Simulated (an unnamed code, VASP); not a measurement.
## Two plane-wave programs on Ag2ClF

The input POSCAR:

```
Ag2ClF
1.0
    1.9236916800      1.1106439093      5.2744852967
   -1.9236916800      1.1106439093      5.2744852967
    0.0000000000     -2.2212878186      5.2744852967
F Cl Ag
1 1 2
Direct
    1.0000000000      0.0000000000      0.0000000000
    0.5000000000      0.5000000000      0.5000000000
    0.2656404912      0.2656404912      0.2656404912
    0.7343595088      0.7343595088      0.7343595088
```

Contents of INCAR.step1:

```
ALGO = Normal
EDIFF = 1E-5
ENCUT = 770
GGA = PE
GGA_COMPAT = False
ISMEAR = -1
LASPH = True
LCHARG = False
LREAL = False
LWAVE = True
NBANDS = 34
NELM = 120
PREC = Accurate
SIGMA = 0.02
```

INCAR.step2

```
ALGO = Normal
EDIFF = 1E-6
ENCUT = 770
GGA_COMPAT = False
ISIF = 2
ISMEAR = -1
ISTART = 1
LASPH = True
LCHARG = False
LMIXTAU = True
LREAL = False
LWAVE = False
METAGGA = R2SCAN
NBANDS = 34
NELM = 120
PREC = Accurate
SIGMA = 0.02
```

KPOINTS

```
k-points
0
Gamma
  6 6 6
```

Input for the unnamed code:

```yaml
crystal:
  lattice:
    - [1.92369168, 1.1106439093, 5.2744852967]
    - [-1.92369168, 1.1106439093, 5.2744852967]
    - [0.0, -2.2212878186, 5.2744852967]
  atoms:
    - { symbol: F, position: [1.0, 0.0, 0.0] }
    - { symbol: Cl, position: [0.5, 0.5, 0.5] }
    - { symbol: Ag, position: [0.2656404912, 0.2656404912, 0.2656404912] }
    - { symbol: Ag, position: [0.7343595088, 0.7343595088, 0.7343595088] }
kpoints:
  mp_grid: { grid: [6, 6, 6] }
hamiltonian:
  xc: r2scan
scf:
  occupations: { method: fermi_dirac, width: 0.02 }
  n_extra_bands: 5
output:
  forces: true
  stress: true
  eigenvalues: true
```

Alike in both runs: task single point; functional r2SCAN; k mesh 6 × 6 × 6; occupations fermi-dirac, width 0.02 eV; no spin polarisation.

|  | VASP | unnamed code |
| --- | --- | --- |
| version | VASP 6.6.1 | unnamed code |
| potentials or method | VASP PAW PBE potentials, release 64 (F, Cl, Ag_sv_GW) | plane waves, PAW |
| plane-wave cutoff (eV) | 770 | 500 |
| valence electrons in the cell | 52 | 52 |

The unnamed code gave:

```
pressure (GPa)                                                : 2.2
traceless stress, the component that is largest in VASP (GPa) : -0.37
```

Problem. Which values does VASP return?

Solution. Pressure (GPa): 2.0; traceless stress, the component that is largest in VASP (GPa): -0.36.

VASP's potentials were made for PBE, not for r2SCAN.

Time and hardware:

- unnamed code: 3.7 s of wall time on 2 threads of an Arm Neoverse V2, started by `dft run input.yaml --threads 2 --pin off --max-ram 2764MiB --backend cpu --events-out ev --progress --plain --runs-dir out`.

Each run was timed once on a shared host, so it is rough. A run may also have computed things that aren't shown. The unnamed code was a development build. These times show the scale of the cost.
